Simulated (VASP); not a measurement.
Wanted: the native input for a VASP 6.6.1 run.

```
Task                   : single point
Functional             : LDA
Potentials or basis    : VASP PAW LDA potentials, release 64 (H)
Cutoff                 : 400 eV
k mesh                 : 1 × 1 × 1
Occupations            : gaussian, width 0.01 eV
Spin                   : no spin polarisation
Dipole correction      : no
Further INCAR settings : ALGO = Normal; EDIFF = 1e-06; NBANDS = 8; NELMDL = -8
```

The structure of H2 lies in POSCAR:

```
H
1.0
   10.0000000000      0.0000000000      0.0000000000
    0.0000000000     10.3000000000      0.0000000000
    0.0000000000      0.0000000000     10.6000000000
H
2
Direct
    0.5000000000      0.4854368932      0.4346567170
    0.5000000000      0.4854368932      0.5087395094
```

These files were run (other wordings do the same):

INCAR

```
SYSTEM = H
ALGO = Normal
EDIFF = 1E-6
ENCUT = 400
GGA = CA
GGA_COMPAT = .FALSE.
ISIF = 2
ISMEAR = 0
LASPH = .TRUE.
LCHARG = .FALSE.
LREAL = .FALSE.
LWAVE = .FALSE.
NBANDS = 8
NELM = 120
NELMDL = -8
PREC = Accurate
SIGMA = 0.01
```

KPOINTS

```
k-points
0
G
  1 1 1
  0 0 0
```

Potentials or basis: VASP PAW LDA potentials, release 64 (H).

Run with:

```console
$ cat potpaw_LDA.64/H/POTCAR > POTCAR
$ mpirun -np 1 vasp_gam > vasp.out
```

Results of the run:

```
Largest force                   : 0.561 eV/Å
Gap between the frontier levels : 9.90 eV
```

Run time: 15 s on 1 thread of Intel(R) Xeon(R) Processor (Emerald Rapids) (shared host), peak memory 0.46 GiB.
